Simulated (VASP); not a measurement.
# Ni (Im-3m) in VASP: a series of runs

The runs below take Ni through single point, with LDA.

Everything below comes from runs of VASP 6.6.1. Logs are shortened: lines on timing, memory, paths and dates and some standing lists are left out, and cuts for length are marked.

### 1 The cell of the first run

It takes space group Im-3m (No. 229, cubic). Conventional cell: a = 2.941 Å, b = 2.941 Å, c = 2.941 Å, α = 90.00°, β = 90.00°, γ = 90.00°. Within 3.4 Å of Ni (site symmetry m-3m) lie 14 Ni at 2.55 to 2.94 Å.

This isn't the form of Ni at room conditions, which is fcc.

### 2 Single point, LDA (12.72 Å³/atom)

INCAR

```
  PREC = Accurate
  ENCUT = 520
  EDIFF = 1E-7
  ISMEAR = -1
  SIGMA = 0.05
  LREAL = False
  LASPH = True
  NELM = 100
  ALGO = Normal
  ISIF = 2
  LWAVE = False
  LCHARG = True
  GGA = CA
  LELF = True
  LVHAR = True
  NBANDS = 11
```

KPOINTS

```
Automatic mesh
0
Gamma
  17 17 17
```

POSCAR

```
Ni
1.0
   -1.4704171015      1.4704171015      1.4704171015
    1.4704171015     -1.4704171015      1.4704171015
    1.4704171015      1.4704171015     -1.4704171015
Ni
1
Direct
    0.0000000000      0.0000000000      0.0000000000
```

Potentials or basis: VASP PAW LDA potentials, release 64 (Ni).

Run with:

```sh
> cat potpaw_LDA.64/Ni/POTCAR > POTCAR
> mpirun -np 1 vasp_std > vasp.out
```

OUTCAR:

```text
PREC = Accurate
   ENCUT = 520
   EDIFF = 1E-7
   ISMEAR = -1
   LREAL = False
   LASPH = True
   NELM = 100
   ISIF = 2
   GGA = CA

 ion  position               nearest neighbor table
   1  0.000  0.000  0.000-

  LATTYP: Found a body centered cubic cell.
 ALAT       =     2.9408342030

  Lattice vectors:

 A1 = (  -1.4704171015,   1.4704171015,   1.4704171015)
 A2 = (   1.4704171015,  -1.4704171015,   1.4704171015)
 A3 = (   1.4704171015,   1.4704171015,  -1.4704171015)

Analysis of symmetry for initial positions (statically):
=====================================================================
 Subroutine PRICEL returns:
 Original cell was already a primitive cell.

 Routine SETGRP: Setting up the symmetry group for a
 body centered cubic supercell.

 Subroutine GETGRP returns: Found 48 space group operations
 (whereof 48 operations were pure point group operations)
 out of a pool of 48 trial point group operations.

The static configuration has the point symmetry O_h .

Analysis of symmetry for dynamics (positions and initial velocities):
=====================================================================
 Subroutine PRICEL returns:
 Original cell was already a primitive cell.

 Routine SETGRP: Setting up the symmetry group for a
 body centered cubic supercell.

 Subroutine GETGRP returns: Found 48 space group operations
 (whereof 48 operations were pure point group operations)
 out of a pool of 48 trial point group operations.

The dynamic configuration has the point symmetry O_h .

 Subroutine INISYM returns: Found 48 space group operations
 (whereof 48 operations are pure point group operations),
 and found     1 'primitive' translations

----------------------------------------------------------------------------------------

                                     Primitive cell

  volume of cell :      12.7169

  direct lattice vectors                    reciprocal lattice vectors
    -1.470417102  1.470417102  1.470417102     0.000000000  0.340039571  0.340039571
     1.470417102 -1.470417102  1.470417102     0.340039571  0.000000000  0.340039571
     1.470417102  1.470417102 -1.470417102     0.340039571  0.340039571  0.000000000

  length of vectors
     2.546837128  2.546837128  2.546837128     0.480888573  0.480888573  0.480888573

  position of ions in fractional coordinates (direct lattice)
     0.000000000  0.000000000  0.000000000

  ion indices of the primitive-cell ions
   primitive index   ion index
                 1           1

----------------------------------------------------------------------------------------

 KPOINTS: Automatic mesh

Automatic generation of k-mesh.
 Grid dimensions read from file:
 generate k-points for:   17   17   17

 Generating k-lattice:

  Cartesian coordinates                     Fractional coordinates (reciprocal lattice)
     0.000000000  0.020002328  0.020002328     0.058823529  0.000000000  0.000000000
     0.020002328  0.000000000  0.020002328     0.000000000  0.058823529  0.000000000
     0.020002328  0.020002328  0.000000000     0.000000000  0.000000000  0.058823529

  Length of vectors
     0.028287563  0.028287563  0.028287563

  Shift w.r.t. Gamma in fractional coordinates (k-lattice)
     0.000000000  0.000000000  0.000000000

 Subroutine IBZKPT returns following result:
 ===========================================

 Found    165 irreducible k-points:

 Following reciprocal coordinates:
            Coordinates               Weight
  0.000000  0.000000  0.000000      1.000000
  0.058824  0.000000  0.000000     12.000000
  0.117647  0.000000  0.000000     12.000000
  0.176471  0.000000  0.000000     12.000000
  0.235294  0.000000  0.000000     12.000000
  0.294118  0.000000  0.000000     12.000000
[... 16 lines left out ...]
  0.411765  0.117647  0.000000     48.000000
  0.176471  0.176471  0.000000     24.000000
 [... further k-points ...]
   k-points           NKPTS =    165   k-points in BZ     NKDIM =    165   number of bands    NBANDS=     11
   number of dos      NEDOS =    301   number of ions     NIONS =      1
   total plane-waves  NPLWV =   8000
   dimension x,y,z NGX =    20 NGY =   20 NGZ =   20
   dimension x,y,z NGXF=    40 NGYF=   40 NGZF=   40
   ions per type =               1
   NGX,Y,Z   is equivalent  to a cutoff of  13.06, 13.06, 13.06 a.u.
   NGXF,Y,Z  is equivalent  to a cutoff of  26.11, 26.11, 26.11 a.u.
 SYSTEM =  unknown system
   PREC   = accura    normal or accurate (medium, high low for compatibility)
   ISTART =      0    job   : 0-new  1-cont  2-samecut
   ICHARG =      2    charge: 1-file 2-atom 10-const
   ISPIN  =      1    spin polarized calculation?
   LNONCOLLINEAR =      F non collinear calculations
   LSORBIT =      F    spin-orbit coupling
   LASPH  =      T    aspherical Exc in radial PAW
   ENCUT  =  520.0 eV  38.22 Ry    6.18 a.u.   4.74  4.74  4.74*2*pi/ulx,y,z
   NELM   =    100;   NELMIN=  2; NELMDL= -5     # of ELM steps
   EDIFF  = 0.1E-06   stopping-criterion for ELM
   LREAL  =      F    real-space projection
   EDIFFG = 0.1E-05   stopping-criterion for IOM
   NSW    =      0    number of steps for IOM
   IBRION =     -1    ionic relax: 0-MD 1-quasi-New 2-CG
   NFREE  =      0    steps in history (QN), initial steepest desc. (CG)
   ISIF   =      2    stress and relaxation
   ISYM   =      2    0-nonsym 1-usesym 2-fastsym
   POTIM  = 0.5000    time-step for ionic-motion
   TEBEG  =    0.0;   TEEND  =   0.0 temperature during run
   PSTRESS=    0.0 pullay stress
   NELECT =      10.0000    total number of electrons
   NUPDOWN=      -1.0000    fix difference up-down
   EMIN   =  10.00;   EMAX   =-10.00  energy-range for DOS
   EFERMI =   0.00;   METHOD = LEGACY
   ISMEAR =    -1;   SIGMA  =   0.05  broadening in eV -4-tet -1-fermi 0-gaus
   EFERMI_NEDOS =   21; number of points for ismear=-14 and -15
   IALGO  =     38    algorithm
   IMIX   =      4    mixing-type and parameters
     AMIX     =   0.40;   BMIX     =  1.00
     AMIX_MAG =   1.60;   BMIX_MAG =  1.00
  volume/ion in A,a.u.               =      12.72        85.82
  Fermi-wavevector in a.u.,A,eV,Ry     =   1.511057  2.855484 31.066106  2.283294
  Thomas-Fermi vector in A             =   2.621165
   LORBIT       =      0    0 simple, 1 ext, 2 COOP (PROOUT), +10 PAW based schemes
   GGA     = CA    functional components
   LHFCALC =     F    Hartree Fock is set to
   AEXX    =    0.0000 exact exchange contribution
   IVDW    =     0    specifies the selected vdW correction
   LEPSILON=     F    determine dielectric tensor
   LRPA    =     F    only Hartree local field effects (RPA)
 non-spin polarized calculation
  energy-cutoff  :      520.00
  volume of cell :       12.72
 maximum number of plane-waves:       370
   NGX =  9   NGY =  9   NGZ =  9

 number of electron      10.0000000 magnetization

 number of electron       9.9999987 magnetization

 Free energy of the ion-electron system (eV)
  ---------------------------------------------------
  ext. energy  EPLUGINS =         0.00000000
  ---------------------------------------------------
  free energy    TOTEN  =        -6.13768024 eV

  energy without entropy =       -6.11573145  energy(sigma->0) =       -6.12670585

 E-fermi :   6.7850     XC(G=0): -12.7084

 val. band max:        6.7777301635   @ k =  -0.3529   0.4706   0.2353
 cond. band min:       6.7937097910   @ k =  -0.4118   0.4118   0.4118
 fundamental gap:      0.0159796275
 Fermi energy:         6.7849974593

 k-point     1 :       0.0000    0.0000    0.0000
  band No.  band energies     occupation
      1      -0.9513      2.00000
      2       5.2700      2.00000
      3       5.2700      2.00000
      4       5.2700      2.00000
      5       6.3808      1.99938
      6       6.3808      1.99938
      7      31.7803      0.00000
      8      31.7803      0.00000
      9      31.7803      0.00000
     10      35.1548      0.00000
     11      35.1548      0.00000

 k-point     2 :       0.0588    0.0000    0.0000
  band No.  band energies     occupation
      1      -0.8234      2.00000
      2       5.2437      2.00000
      3       5.2685      2.00000
      4       5.3230      2.00000
      5       6.3546      1.99963
      6       6.3828      1.99936
      7      30.4569      0.00000
      8      31.4516      0.00000
      9      31.5071      0.00000
     10      33.7126      0.00000
     11      33.8494      0.00000

 k-point     3 :       0.1176    0.0000    0.0000
  band No.  band energies     occupation
      1      -0.4448      2.00000
      2       5.1690      2.00000
      3       5.2578      2.00000
      4       5.4778      2.00000
      5       6.2912      1.99990
      6       6.3893      1.99927
      7      27.7077      0.00000
      8      30.3246      0.00000
      9      30.9137      0.00000
     10      31.8161      0.00000
     11      32.9166      0.00000

 k-point     4 :       0.1765    0.0000    0.0000
  band No.  band energies     occupation
      1       0.1665      2.00000
      2       5.0572      2.00000
      3       5.2269      2.00000
      4       5.7202      2.00000
      5       6.2297      1.99997
      6       6.4011      1.99907
      7      24.7126      0.00000
      8      28.9014      0.00000
      9      30.0305      0.00000
     10      30.2816      0.00000
     11      32.2832      0.00000
[... 239 lines left out ...]
 k-point    22 :       0.3529    0.1176   -0.0000
  band No.  band energies     occupation
      1       3.3475      2.00000
      2       4.6056      2.00000
      3       5.5678      2.00000
      4       6.2813      1.99992
      5       6.5948      1.95637
      6       7.8456      0.00000
      7      14.4199      0.00000
      8      21.5475      0.00000
      9      24.8251      0.00000
     10      30.4221      0.00000
     11      34.4279      0.00000

 k-point    23 :       0.4118    0.1176    0.0000
  band No.  band energies     occupation
      1       3.4727      2.00000
      2       4.5636      2.00000
      3       5.8400      2.00000
      4       6.3012      1.99987
      5       6.6846      1.76346
      6       8.6231      0.00000
      7      12.8054      0.00000
      8      21.2597      0.00000
      9      24.5102      0.00000
     10      30.3174      0.00000
     11      34.3805      0.00000

 k-point    24 :       0.1765    0.1765    0.0000
  band No.  band energies     occupation
      1       2.1137      2.00000
      2       4.8686      2.00000
      3       4.9038      2.00000
      4       6.1381      2.00000
      5       6.4727      1.99613
      6       6.7165      1.59453
      7      20.8304      0.00000
      8      21.1681      0.00000
      9      26.3761      0.00000
     10      31.5540      0.00000
     11      33.9675      0.00000

 [... further k-points ...]

------------------------ aborting loop because EDIFF is reached ----------------------------------------

  FORCE on cell =-STRESS in cart. coord.  units (eV):
  Direction    XX          YY          ZZ          XY          YZ          ZX
  --------------------------------------------------------------------------------------
  -------------------------------------------------------------------------------------
  Total       -2.6371959     -2.6371959     -2.6371959     -0.0000000     -0.0000000      0.0000000
  in kB     -332.2548671   -332.2548671   -332.2548671     -0.0000000     -0.0000000      0.0000000
  external PRESSURE =    -332.2548671 kB  Pullay stress =       0.0000000 kB

 VOLUME and BASIS-vectors are now :
 -----------------------------------------------------------------------------
  energy-cutoff  :      520.00
  volume of cell :       12.72
      direct lattice vectors                 reciprocal lattice vectors
    -1.470417102  1.470417102  1.470417102     0.000000000  0.340039571  0.340039571
     1.470417102 -1.470417102  1.470417102     0.340039571  0.000000000  0.340039571
     1.470417102  1.470417102 -1.470417102     0.340039571  0.340039571  0.000000000

 POSITION                                       TOTAL-FORCE (eV/Angst)
 -----------------------------------------------------------------------------------
      0.00000      0.00000      0.00000        -0.000000      0.000000     -0.000000
 -----------------------------------------------------------------------------------
    total drift:                                0.000000     -0.000000      0.000000

  FREE ENERGIE OF THE ION-ELECTRON SYSTEM (eV)
  ---------------------------------------------------
  free  energy   TOTEN  =        -6.1376802445 eV

  energy  without entropy=       -6.1157314481  energy(sigma->0) =       -6.12670585
```

Run time: 34 s. Hardware: 1 thread of Intel Xeon 8259CL, shared host; peak memory 0.14 GiB.

Results:

```
Free energy            : -6.1377 eV
Pressure               : -33.2 GPa
Band gap on the k mesh : zero (bands 5 and 6 overlap by 0.75 eV)
```

Caveat: the cell stands under tension; the run has no spin polarisation. Spin polarisation is off, so any magnetic state and its effect on volume and gap are missing.

(Continued in part 2 of 2.)
